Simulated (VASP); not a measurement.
Write the native input for VASP 6.6.1 that does the following.

* Task: relaxation of cell and atoms
* Functional: PBE
* Potentials or basis: VASP PAW PBE potentials, release 64 (Ge_d, N)
* Cutoff: 600 eV
* k mesh: 6 × 6 × 4
* Occupations: gaussian, width 0.1 eV
* Spin: no spin polarisation
* Dipole correction: no
* Further INCAR settings: ALGO = Normal; EDIFF = 1e-06; IBRION = 2; EDIFFG = -0.04; NSW = 90; ISIF = 3

The structure of Ge2N lies in POSCAR:

```
Ge2N
1.0
    4.4261156000      0.0000000000      0.0000000000
   -2.2130578000      3.8331285500      0.0000000000
    0.0000000000      0.0000000000      6.1632035000
Ge N
4 2
Direct
    0.3333333300      0.6666666700      0.2500000000
    0.6666666700      0.3333333300      0.7500000000
    0.0000000000      0.0000000000      0.0000000000
    0.0000000000      0.0000000000      0.5000000000
    0.3333333300      0.6666666700      0.7500000000
    0.6666666700      0.3333333300      0.2500000000
```

The cell was generated, and may not be a known phase.

One way to write it, as run:

INCAR

```
SYSTEM = Ge2N
PREC = Accurate
ENCUT = 600
EDIFF = 1E-6
ISMEAR = 0
SIGMA = 0.1
LREAL = .False.
LASPH = .True.
NELM = 100
ALGO = Normal
ISIF = 3
LWAVE = .False.
LCHARG = .False.
GGA = PE
IBRION = 2
NSW = 90
EDIFFG = -0.04
```

KPOINTS

```
Automatic mesh
0
Gamma
  6 6 4
  0 0 0
```

Potentials or basis: VASP PAW PBE potentials, release 64 (Ge_d, N).

The run is started by

```bash
$ cat potpaw_PBE.64/Ge_d/POTCAR potpaw_PBE.64/N/POTCAR > POTCAR
$ mpirun -np 1 vasp_std > vasp.out
```

It gave:

| Quantity | Value |
| --- | --- |
| Relaxed volume | 14.48 Å³/atom |
| Relaxed cell | a = 4.378 Å, b = 4.378 Å, c = 5.234 Å, α = 90.00°, β = 90.00°, γ = 120.00° |
| Space group after relaxing (to 0.1 Å) | P6_3/mmc (No. 194) |
| Energy gained by relaxing | 128.1 meV/atom |
| Ionic steps | 10 |
| Pressure after relaxing | 0.1 GPa |
| Band gap on the k mesh | zero (bands 33 and 34 overlap by 2.22 eV) |

Caveat: the volume moved by over 15 % at a fixed basis, so the end points are rough.

Wall time 12 min on 1 thread of Intel(R) Xeon(R) Platinum 8259CL CPU @ 2.50GHz (Skylake/Cascade Lake) (shared host), peak memory 0.29 GiB.
